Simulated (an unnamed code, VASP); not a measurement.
## LiTlSe2: VASP beside the unnamed code

POSCAR

```
LiTlSe2
1.0
    2.1308925953      1.2302714135      6.6953181597
   -2.1308925953      1.2302714135      6.6953181597
    0.0000000000     -2.4605428270      6.6953181597
Li Tl Se
1 1 2
Direct
    1.0123720072      0.0123720072      0.0123720072
    0.4900747424      0.4900747424      0.4900747424
    0.3638114128      0.3638114128      0.3638114128
    0.8837418376      0.8837418376      0.8837418376
```

INCAR.step1

```
SYSTEM = LiTlSe2
PREC = Accurate ; ENCUT = 520
ISMEAR = -1 ; SIGMA = 0.02
LREAL = .False. ; LASPH = .True.
NELM = 100 ; NBANDS = 22
GGA = PE ; ALGO = Normal
EDIFF = 1E-4 ; LWAVE = .True.
LCHARG = .False.
```

INCAR.step2

```
SYSTEM = LiTlSe2
PREC = Accurate ; ENCUT = 520
EDIFF = 1E-6 ; ISMEAR = -1
SIGMA = 0.02 ; LREAL = .False.
LASPH = .True. ; NELM = 100
ALGO = Normal ; ISIF = 2
LWAVE = .False. ; LCHARG = .False.
METAGGA = R2SCAN ; LMIXTAU = .True.
NBANDS = 22 ; ISTART = 1
```

File KPOINTS:

```
Automatic mesh
0
Gamma
  8 8 8
  0 0 0
```

Input for the unnamed code:

```yaml
crystal:
  lattice:
    - [2.1308925953, 1.2302714135, 6.6953181597]
    - [-2.1308925953, 1.2302714135, 6.6953181597]
    - [0.0, -2.460542827, 6.6953181597]
  atoms:
    - { symbol: Li, position: [1.0123720072, 0.0123720072, 0.0123720072] }
    - { symbol: Tl, position: [0.4900747424, 0.4900747424, 0.4900747424] }
    - { symbol: Se, position: [0.3638114128, 0.3638114128, 0.3638114128] }
    - { symbol: Se, position: [0.8837418376, 0.8837418376, 0.8837418376] }
kpoints:
  mp_grid: { grid: [8, 8, 8] }
  band_path:
    path:
      - [0.0, 0.0, 0.0]
      - [-0.5, -0.5, -0.5]
      - [-0.5, -0.1875804271, -0.8124195729]
      - [-0.1875804271, 0.1875804271, -0.5]
      - [0.0, 0.0, -0.5]
      - [0.0, 0.3437902135, -0.3437902135]
      - [-0.3437902135, 0.0, -0.6562097865]
      - [-0.5, 0.0, -0.5]
      - [-0.05, -0.05, -0.05]
    npoints: 1
hamiltonian:
  xc: r2scan
scf:
  occupations: { method: fermi_dirac, width: 0.02 }
  n_extra_bands: 5
output:
  forces: true
  stress: true
  eigenvalues: true
```

Change from the starting cell: uniaxial_z strain -3.6%.

Alike in both runs: task single point; functional r2SCAN; k mesh 8 × 8 × 8; occupations fermi-dirac, width 0.02 eV; no spin polarisation.

|  | VASP | unnamed code |
| --- | --- | --- |
| version | VASP 6.6.1 | unnamed code |
| potentials or method | VASP PAW PBE potentials, release 64 (Li_sv, Tl_d, Se) | plane waves, PAW |
| plane-wave cutoff (eV) | 520 | 500 |
| valence electrons in the cell | 28 | 48 |

|  | VASP | unnamed code | unnamed code less VASP |
| --- | --- | --- | --- |
| rms of the force components (eV/Å) | 0.011 | 0.004 | -0.0071 |

VASP's potentials were made for PBE, not for r2SCAN. Atom by atom the forces differ by 0.009 eV/Å (rms over components). VASP's potentials hold 28 valence electrons a cell and the unnamed code's 48, so a difference there can come from the potentials and not from the codes.

Neither program's run includes spin-orbit coupling. Noted on VASP's run: the cutoff is short for stress, so the pressure is rough.
